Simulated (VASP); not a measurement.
# ZnO in VASP: single point with LDA

Aim: the single point of ZnO with LDA.

Everything below comes from runs of VASP 6.6.1. Logs are shortened: lines on timing, memory, paths and dates and some standing lists are left out, and cuts for length are marked.

### Step 1. The cell of the first run

The cell holds a slab with vacuum, 72 atoms: a = 9.750 Å, b = 10.414 Å, c = 22.067 Å, α = 90.00°, β = 90.00°, γ = 90.00°.

### Step 2. Single point, LDA

INCAR reads:

```
SYSTEM = ZnO
PREC = Accurate
ENCUT = 520
EDIFF = 1E-6
ISMEAR = 0
SIGMA = 0.03
LREAL = Auto
LASPH = .True.
NELM = 120
ALGO = Normal
ISIF = 2
LWAVE = .False.
LCHARG = .False.
NBANDS = 366
GGA_COMPAT = .False.
NELMDL = -8
```

KPOINTS reads:

```
regular mesh
0
Gamma
  1 1 1
  0 0 0
```

POSCAR reads:

```
ZnO
1.0
    9.7500000000      0.0000000000      0.0000000000
    0.0000000000     10.4140000000      0.0000000000
    0.0000000000      0.0000000000     22.0673593120
Zn O
36 36
Direct
    0.1666666700      0.0000000000      0.1132895000
    0.0000000000      0.2500000000      0.1558045100
    0.0001613100      0.0016390300      0.2429194100
    0.1667947800      0.2531852400      0.2822874300
    0.1670036900      0.0030202900      0.3745814600
    0.0003200200      0.2713582500      0.3987704500
    0.1666666700      0.5000000000      0.1132895000
    0.0000000000      0.7500000000      0.1558045100
   -0.0000290900      0.5017132000      0.2428930800
    0.1666476700      0.7530378800      0.2823334600
    0.1665106700      0.5029624100      0.3745865800
   -0.0000465200      0.7718009000      0.3988193700
    0.5000000000      0.0000000000      0.1132895000
    0.3333333300      0.2500000000      0.1558045100
    0.3334169900      0.0016655000      0.2429241700
    0.5001008200      0.2530229400      0.2823189100
    0.5002908600      0.0029729900      0.3745659100
    0.3336661700      0.2716351500      0.3987791000
    0.5000000000      0.5000000000      0.1132895000
    0.3333333300      0.7500000000      0.1558045100
    0.3333203700      0.5016731200      0.2429297800
    0.5000188200      0.7531792900      0.2822598500
    0.4999093000      0.5030733400      0.3745417600
    0.3332352500      0.7714989200      0.3987673100
    0.8333333300      0.0000000000      0.1132895000
    0.6666666700      0.2500000000      0.1558045100
    0.6667883100      0.0017135600      0.2428843500
    0.8334851600      0.2531083300      0.2823319500
    0.8334722400      0.0029844700      0.3745328300
    0.6668929900      0.2718072100      0.3987921400
    0.8333333300      0.5000000000      0.1132895000
    0.6666666700      0.7500000000      0.1558045100
    0.6666237200      0.5016048700      0.2429162600
    0.8332873300      0.7531061700      0.2823075900
    0.8333643600      0.5029846900      0.3745413400
    0.6666156400      0.7714320700      0.3987899700
    0.1666666700      0.1885000000      0.1132895000
    0.0000000000      0.4385000000      0.1558045100
    0.0001185300      0.1912969000      0.2428447800
    0.1666286800      0.4430606200      0.2850446000
    0.1669924900      0.1931475500      0.3702835500
   -0.0000998800      0.4471426500      0.4136224400
    0.1666666700      0.6885000000      0.1132895000
    0.0000000000      0.9385000000      0.1558045100
   -0.0000093200      0.6913353200      0.2428397300
    0.1667895700      0.9429719000      0.2850710900
    0.1665281400      0.6931239300      0.3703469000
    0.0002390500      0.9475964700      0.4136164100
    0.5000000000      0.1885000000      0.1132895000
    0.3333333300      0.4385000000      0.1558045100
    0.3334204300      0.1913024300      0.2428379100
    0.4999778900      0.4429492600      0.2850454400
    0.5003002700      0.1931563700      0.3703236700
    0.3332517700      0.4474103900      0.4135946600
    0.5000000000      0.6885000000      0.1132895000
    0.3333333300      0.9385000000      0.1558045100
    0.3333471500      0.6913200700      0.2428432500
    0.5001350700      0.9430666000      0.2850318300
    0.4999566800      0.6931853000      0.3702569600
    0.3336410200      0.9472834900      0.4136235300
    0.8333333300      0.1885000000      0.1132895000
    0.6666666700      0.4385000000      0.1558045100
    0.6667967600      0.1913576100      0.2428427400
    0.8333269600      0.4430171300      0.2850238600
    0.8334482500      0.1931555500      0.3703204100
    0.6666219300      0.4475809900      0.4136404000
    0.8333333300      0.6885000000      0.1132895000
    0.6666666700      0.9385000000      0.1558045100
    0.6666756300      0.6912693300      0.2428371400
    0.8334448600      0.9430159100      0.2850120900
    0.8334271900      0.6931623800      0.3703152200
    0.6669254700      0.9472237400      0.4136313700
```

Potentials or basis: VASP PAW LDA potentials, release 64 (Zn, O).

The run is started by

```bash
$ cat potpaw_LDA.64/Zn/POTCAR potpaw_LDA.64/O/POTCAR > POTCAR
$ mpirun -np 1 vasp_gam > vasp.out
```

OUTCAR:

```text
SYSTEM = ZnO
   PREC = Accurate
   ENCUT = 520
   EDIFF = 1E-6
   ISMEAR = 0
   LREAL = Auto
   LASPH = .True.
   NELM = 120
   ISIF = 2
   NELMDL = -8

 ion  position               nearest neighbor table
   1  0.167  0.000  0.113-  37 1.96  56 1.98  44 1.98
   2  0.000  0.250  0.156-  38 1.96  37 1.98  61 1.98  39 2.02
   3  0.000  0.002  0.243-  70 1.97  46 1.97  39 1.98  44 2.03
   4  0.167  0.253  0.282-  51 1.95  39 1.95  40 1.98  41 2.04   6 3.05
   5  0.167  0.003  0.375-  48 1.93  60 1.93  41 1.98  46 2.07  24 2.95  12 2.96
   6  0.000  0.271  0.399-  42 1.86  41 1.92  65 1.92  11 2.95  35 2.96   4 3.05  28 3.05
   7  0.167  0.500  0.113-  43 1.96  50 1.98  38 1.98
   8  0.000  0.750  0.156-  44 1.96  43 1.98  67 1.98  45 2.02
   9  1.000  0.502  0.243-  64 1.97  40 1.97  45 1.97  38 2.03
  10  0.167  0.753  0.282-  45 1.95  57 1.95  46 1.98  47 2.04  24 3.05  12 3.05
  11  0.167  0.503  0.375-  54 1.93  42 1.93  47 1.98  40 2.07   6 2.95  18 2.96
  12  1.000  0.772  0.399-  48 1.86  71 1.92  47 1.92  29 2.95   5 2.96  10 3.05  34 3.05
  13  0.500  0.000  0.113-  49 1.96  56 1.98  68 1.98
  14  0.333  0.250  0.156-  50 1.96  37 1.98  49 1.98  51 2.02
  15  0.333  0.002  0.243-  46 1.97  58 1.97  51 1.97  56 2.03
  16  0.500  0.253  0.282-  63 1.95  51 1.95  52 1.98  53 2.04  18 3.05  30 3.05
  17  0.500  0.003  0.375-  60 1.93  72 1.93  53 1.98  58 2.07  36 2.95  24 2.96
  18  0.334  0.272  0.399-  54 1.86  53 1.92  41 1.92  23 2.95  11 2.96  16 3.05
  19  0.500  0.500  0.113-  55 1.96  50 1.98  62 1.98
  20  0.333  0.750  0.156-  56 1.96  43 1.98  55 1.98  57 2.02
  21  0.333  0.502  0.243-  40 1.97  52 1.97  57 1.97  50 2.03
  22  0.500  0.753  0.282-  57 1.95  69 1.95  58 1.98  59 2.04  36 3.05
  23  0.500  0.503  0.375-  54 1.93  66 1.93  59 1.98  52 2.07  18 2.95  30 2.96
  24  0.333  0.771  0.399-  60 1.86  47 1.92  59 1.92   5 2.95  17 2.96  10 3.05
  25  0.833  0.000  0.113-  61 1.96  68 1.98  44 1.98
  26  0.667  0.250  0.156-  62 1.96  61 1.98  49 1.98  63 2.02
  27  0.667  0.002  0.243-  70 1.97  58 1.97  63 1.97  68 2.03
  28  0.833  0.253  0.282-  39 1.95  63 1.95  64 1.98  65 2.04  30 3.05   6 3.05
  29  0.833  0.003  0.375-  72 1.93  48 1.93  65 1.98  70 2.07  12 2.95  36 2.96
  30  0.667  0.272  0.399-  66 1.86  65 1.92  53 1.92  35 2.95  23 2.96  28 3.05  16 3.05
  31  0.833  0.500  0.113-  67 1.96  62 1.98  38 1.98
  32  0.667  0.750  0.156-  68 1.96  67 1.98  55 1.98  69 2.02
  33  0.667  0.502  0.243-  52 1.97  64 1.97  69 1.98  62 2.03
  34  0.833  0.753  0.282-  69 1.95  45 1.95  70 1.98  71 2.04  36 3.05  12 3.05
  35  0.833  0.503  0.375-  42 1.93  66 1.93  71 1.98  64 2.07  30 2.95   6 2.96
  36  0.667  0.771  0.399-  72 1.86  59 1.92  71 1.92  17 2.95  29 2.96  34 3.05  22 3.05
  37  0.167  0.188  0.113-   1 1.96  14 1.98   2 1.98
  38  0.000  0.438  0.156-   2 1.96   7 1.98  31 1.98   9 2.03
  39  0.000  0.191  0.243-  28 1.95   4 1.95   3 1.98   2 2.02
[... 19 lines left out ...]
  59  0.500  0.693  0.370-  36 1.92  24 1.92  23 1.98  22 2.04
  60  0.334  0.947  0.414-  24 1.86   5 1.93  17 1.93
  61  0.833  0.188  0.113-  25 1.96  26 1.98   2 1.98
  62  0.667  0.438  0.156-  26 1.96  31 1.98  19 1.98  33 2.03
  63  0.667  0.191  0.243-  16 1.95  28 1.95  27 1.97  26 2.02
  64  0.833  0.443  0.285-  33 1.97   9 1.97  28 1.98  35 2.07
  65  0.833  0.193  0.370-  30 1.92   6 1.92  29 1.98  28 2.04
  66  0.667  0.448  0.414-  30 1.86  35 1.93  23 1.93
  67  0.833  0.688  0.113-  31 1.96  32 1.98   8 1.98
  68  0.667  0.938  0.156-  32 1.96  25 1.98  13 1.98  27 2.03
  69  0.667  0.691  0.243-  34 1.95  22 1.95  33 1.98  32 2.02
  70  0.833  0.943  0.285-   3 1.97  27 1.97  34 1.98  29 2.07
  71  0.833  0.693  0.370-  12 1.92  36 1.92  35 1.98  34 2.04
  72  0.667  0.947  0.414-  36 1.86  29 1.93  17 1.93

  LATTYP: Found a simple orthorhombic cell.
 ALAT       =     9.7500000000
 B/A-ratio  =     1.0681025641
 C/A-ratio  =     2.2633189038

  Lattice vectors:

 A1 = (   9.7500000000,   0.0000000000,   0.0000000000)
 A2 = (   0.0000000000,  10.4140000000,   0.0000000000)
 A3 = (   0.0000000000,   0.0000000000,  22.0673593120)

Analysis of symmetry for initial positions (statically):
=====================================================================
 Subroutine PRICEL returns:
 Original cell was already a primitive cell.

 Routine SETGRP: Setting up the symmetry group for a
 simple orthorhombic supercell.

 Subroutine GETGRP returns: Found  1 space group operations
 (whereof  1 operations were pure point group operations)
 out of a pool of  8 trial point group operations.

The static configuration has the point symmetry C_1 .

[... 199 lines left out ...]
  Shift w.r.t. Gamma in fractional coordinates (k-lattice)
     0.000000000  0.000000000  0.000000000

 Subroutine IBZKPT returns following result:
 ===========================================

 Found      1 irreducible k-points:

 Following reciprocal coordinates:
            Coordinates               Weight
  0.000000  0.000000  0.000000      1.000000
   k-points           NKPTS =      1   k-points in BZ     NKDIM =      1   number of bands    NBANDS=    366
   number of dos      NEDOS =    301   number of ions     NIONS =     72
   total plane-waves  NPLWV = ******
   dimension x,y,z NGX =    80 NGY =   80 NGZ =  168
   dimension x,y,z NGXF=   160 NGYF=  160 NGZF=  336
   ions per type =              36  36
   NGX,Y,Z   is equivalent  to a cutoff of  13.64, 12.77, 12.66 a.u.
   NGXF,Y,Z  is equivalent  to a cutoff of  27.28, 25.54, 25.31 a.u.
 SYSTEM =  ZnO
   PREC   = accura    normal or accurate (medium, high low for compatibility)
   ISTART =      0    job   : 0-new  1-cont  2-samecut
   ICHARG =      2    charge: 1-file 2-atom 10-const
   ISPIN  =      1    spin polarized calculation?
   LNONCOLLINEAR =      F non collinear calculations
   LSORBIT =      F    spin-orbit coupling
   LASPH  =      T    aspherical Exc in radial PAW
   ENCUT  =  520.0 eV  38.22 Ry    6.18 a.u.  18.13 19.36 41.03*2*pi/ulx,y,z
   NELM   =    120;   NELMIN=  2; NELMDL= -8     # of ELM steps
   EDIFF  = 0.1E-05   stopping-criterion for ELM
   LREAL  =      T    real-space projection
   EDIFFG = 0.1E-04   stopping-criterion for IOM
   NSW    =      0    number of steps for IOM
[... 5 lines left out ...]
   TEBEG  =    0.0;   TEEND  =   0.0 temperature during run
   PSTRESS=    0.0 pullay stress
   NELECT =     648.0000    total number of electrons
   NUPDOWN=      -1.0000    fix difference up-down
   EMIN   =  10.00;   EMAX   =-10.00  energy-range for DOS
   EFERMI =   0.00;   METHOD = LEGACY
   ISMEAR =     0;   SIGMA  =   0.03  broadening in eV -4-tet -1-fermi 0-gaus
   EFERMI_NEDOS =   21; number of points for ismear=-14 and -15
   IALGO  =     38    algorithm
   IMIX   =      4    mixing-type and parameters
     AMIX     =   0.40;   BMIX     =  1.00
     AMIX_MAG =   1.60;   BMIX_MAG =  1.00
  volume/ion in A,a.u.               =      31.12       210.01
  Fermi-wavevector in a.u.,A,eV,Ry     =   1.082619  2.045853 15.946898  1.172064
  Thomas-Fermi vector in A             =   2.218665
   LORBIT       =      0    0 simple, 1 ext, 2 COOP (PROOUT), +10 PAW based schemes
   GGA     = CA    functional components
   LHFCALC =     F    Hartree Fock is set to
   AEXX    =    0.0000 exact exchange contribution
   IVDW    =     0    specifies the selected vdW correction
   LEPSILON=     F    determine dielectric tensor
   LRPA    =     F    only Hartree local field effects (RPA)
 non-spin polarized calculation
 Gauss-broadening in eV      SIGMA  =   0.03
  energy-cutoff  :      520.00
  volume of cell :     2240.64
 maximum number of plane-waves:     30177
 NGX is ok and might be reduce to    80
   NGX = 37   NGY = 39   NGZ = 83

 number of electron     648.0000098 magnetization

 Free energy of the ion-electron system (eV)
  ---------------------------------------------------
  ext. energy  EPLUGINS =         0.00000000
  ---------------------------------------------------
  free energy    TOTEN  =      -362.06777048 eV

  energy without entropy =     -362.06777048  energy(sigma->0) =     -362.06777048

 E-fermi :  -2.9544     XC(G=0):  -4.9848

 val. band max:       -3.1187077893   @ k =   0.0000   0.0000   0.0000
 cond. band min:      -2.4558195755   @ k =   0.0000   0.0000   0.0000
 fundamental gap:      0.6628882138
 Fermi energy:        -2.9544106020

 k-point     1 :       0.0000    0.0000    0.0000
  band No.  band energies     occupation
      1     -21.1635      2.00000
      2     -21.0046      2.00000
      3     -20.9306      2.00000
      4     -20.8594      2.00000
      5     -20.8578      2.00000
      6     -20.8449      2.00000
[... 328 lines left out ...]
    335       0.5141      0.00000
    336       0.6910      0.00000
 [bands above 336 left out]

------------------------ aborting loop because EDIFF is reached ----------------------------------------

  FORCE on cell =-STRESS in cart. coord.  units (eV):
  Direction    XX          YY          ZZ          XY          YZ          ZX
  --------------------------------------------------------------------------------------
  -------------------------------------------------------------------------------------
  Total      -35.4092608    -42.6695012    -41.4635853      0.0002139     -4.1396598     -0.0304813
  in kB      -25.3194862    -30.5109404    -29.6486470      0.0001529     -2.9600747     -0.0217957
  external PRESSURE =     -28.4930245 kB  Pullay stress =       0.0000000 kB

 VOLUME and BASIS-vectors are now :
 -----------------------------------------------------------------------------
  energy-cutoff  :      520.00
  volume of cell :     2240.64
      direct lattice vectors                 reciprocal lattice vectors
     9.750000000  0.000000000  0.000000000     0.102564103  0.000000000  0.000000000
     0.000000000 10.414000000  0.000000000     0.000000000  0.096024582  0.000000000
     0.000000000  0.000000000 22.067359312     0.000000000  0.000000000  0.045315798

 POSITION                                       TOTAL-FORCE (eV/Angst)
 -----------------------------------------------------------------------------------
      1.62500      0.00000      2.50000        -0.000328      1.314428      1.612768
      0.00000      2.60350      3.43819         0.000006     -0.778979     -0.690829
      0.00157      0.01707      5.36059        -0.000796      0.036179      0.013561
      1.62625      2.63667      6.22934        -0.002990      0.011822      0.017027
      1.62829      0.03145      8.26602        -0.000911     -0.010106      0.058324
      0.00312      2.82592      8.79981        -0.008447      0.143168     -0.319051
[... 64 lines left out ...]
      8.12592      7.21859      8.17188         0.002120      0.057676     -0.019400
      6.50252      9.86439      9.12775        -0.007065     -0.193115     -0.541106
 -----------------------------------------------------------------------------------
    total drift:                                0.002766      0.027799     -0.016456

  FREE ENERGIE OF THE ION-ELECTRON SYSTEM (eV)
  ---------------------------------------------------
  free  energy   TOTEN  =      -362.0677704824 eV

  energy  without entropy=     -362.0677704824  energy(sigma->0) =     -362.06777048
```

It took 89 min on 1 thread of Intel Xeon 8259CL, shared host; peak memory 1.4 GiB.

Results:

```
Free energy            : -362.0678 eV
Largest force          : 2.081 eV/Å
Band gap on the k mesh : 0.66 eV
```

Forces in eV/Å, atoms in the order of the input:
```
Zn   0.000  1.314  1.613
Zn   0.000 -0.779 -0.691
Zn  -0.001  0.036  0.014
Zn  -0.003  0.012  0.017
Zn  -0.001 -0.010  0.058
Zn  -0.008  0.143 -0.319
Zn   0.000  1.315  1.613
Zn   0.000 -0.778 -0.692
Zn   0.000  0.033  0.015
Zn   0.000  0.017  0.015
Zn  -0.001 -0.009  0.059
Zn   0.000  0.139 -0.322
Zn  -0.001  1.314  1.612
Zn   0.000 -0.778 -0.691
Zn   0.000  0.036  0.012
Zn   0.001  0.016  0.016
Zn   0.000 -0.011  0.064
Zn  -0.004  0.138 -0.321
Zn   0.000  1.314  1.613
Zn  -0.001 -0.778 -0.691
Zn   0.002  0.037  0.011
Zn   0.001  0.013  0.020
Zn   0.004 -0.012  0.061
Zn   0.003  0.142 -0.320
Zn   0.001  1.315  1.613
Zn   0.001 -0.778 -0.691
Zn  -0.001  0.037  0.015
Zn  -0.002  0.014  0.014
Zn  -0.001 -0.007  0.061
Zn   0.001  0.137 -0.320
Zn   0.000  1.315  1.613
Zn   0.001 -0.779 -0.691
Zn   0.000  0.039  0.012
Zn   0.004  0.014  0.017
Zn   0.001 -0.008  0.061
Zn   0.005  0.142 -0.321
O    0.003 -0.689  0.586
O    0.000  0.134 -0.657
O    0.001  0.008  0.003
O    0.001 -0.028 -0.066
O    0.000  0.055 -0.022
O    0.005 -0.196 -0.538
O    0.003 -0.690  0.586
O    0.002  0.134 -0.656
O    0.000  0.008  0.004
O    0.001 -0.029 -0.068
O   -0.002  0.058 -0.021
O   -0.003 -0.204 -0.537
O    0.001 -0.693  0.581
O   -0.003  0.135 -0.655
O    0.002  0.003  0.008
O   -0.001 -0.024 -0.070
O   -0.002  0.056 -0.017
O    0.007 -0.195 -0.537
O    0.000 -0.692  0.581
O   -0.001  0.135 -0.655
O   -0.003  0.003  0.008
O    0.000 -0.025 -0.071
O   -0.001  0.057 -0.018
O    0.000 -0.195 -0.539
O   -0.002 -0.690  0.586
O    0.002  0.134 -0.657
O   -0.001  0.002  0.007
O    0.000 -0.028 -0.063
O    0.005  0.058 -0.020
O   -0.004 -0.198 -0.541
O   -0.003 -0.690  0.586
O    0.003  0.134 -0.658
O   -0.001  0.004  0.006
O   -0.002 -0.028 -0.063
O    0.002  0.058 -0.019
O   -0.007 -0.193 -0.541
```

Levels at points of the mesh, in eV from the valence-band top:
```csv
k point,band 320,band 321,band 322,band 323,band 324,band 325,band 326,band 327,band 328,band 329
"(0.00, 0.00, 0.00)",-0.45,-0.37,-0.24,-0.16,0.00,0.66,1.76,2.26,2.69,2.69
```

Caveat: the k points lie up to 0.64 Å⁻¹ apart; there is no dipole correction, which matters where the two faces differ; semilocal functionals underestimate gaps, and a narrow one can read as zero.
